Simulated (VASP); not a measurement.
A run of VASP 6.6.1 is set up as follows.

INCAR

```
SYSTEM = SnGe5Te6
  PREC = Accurate
  ENCUT = 500
  EDIFF = 1E-6
  ISMEAR = 0
  SIGMA = 0.1
  LREAL = .False.
  LASPH = .True.
  NELM = 120
  ALGO = Normal
  ISIF = 2
  LWAVE = .False.
  LCHARG = .False.
  GGA = PE
  NBANDS = 72
  GGA_COMPAT = .False.
```

The input KPOINTS:

```
Automatic mesh
0
Gamma
  4 4 1
  0 0 0
```

POSCAR

```
SnGe5Te6
1.0
    4.3392157851      0.0000000000      0.0000000000
    0.0000000000      4.3392157851      0.0000000000
    0.0000000000      0.0000000000     18.0148548534
Sn Ge Te
1 5 6
Direct
    0.0000000000      0.0000000000      0.0000000000
    0.5000000000      0.5000000000      0.1696975245
    0.0000000000      0.0000000000      0.3358912499
    0.5000000000      0.5000000000      0.5000000000
    0.0000000000      0.0000000000      0.6641087501
    0.5000000000      0.5000000000      0.8303024755
    0.0000000000      0.0000000000      0.1732303131
    0.5000000000      0.5000000000      0.3342266818
    0.0000000000      0.0000000000      0.5000000000
    0.5000000000      0.5000000000      0.6657733182
    0.0000000000      0.0000000000      0.8267696869
    0.5000000000      0.5000000000      0.0000000000
```

Potentials or basis: VASP PAW PBE potentials, release 64 (Sn_d, Ge_d, Te).

Run with:

```bash
$ cat potpaw_PBE.64/Sn_d/POTCAR potpaw_PBE.64/Ge_d/POTCAR potpaw_PBE.64/Te/POTCAR > POTCAR
$ mpirun -np 1 vasp_std > vasp.out
```

Question: Estimate the band gap on the k mesh.

Answer: 0.57 eV (least direct gap 0.68 eV).

Question: Estimate the pressure.

Answer: -0.2 GPa.

Question: Predict the largest force.

Answer: 0.016 eV/Å.

Stress tensor (GPa, compression positive):
```
-0.10  0.00  0.00
 0.00 -0.10  0.00
 0.00  0.00 -0.26
```

Caveat: spin-orbit coupling is left out, which moves the levels of the heavy elements. A k mesh can miss the band edges.

Run time: the PBE single point behind this (12 atoms in its input) needed 3 min of wall time on one MPI rank of Intel Xeon 8481C. The host was shared with other jobs, which can slow a run.
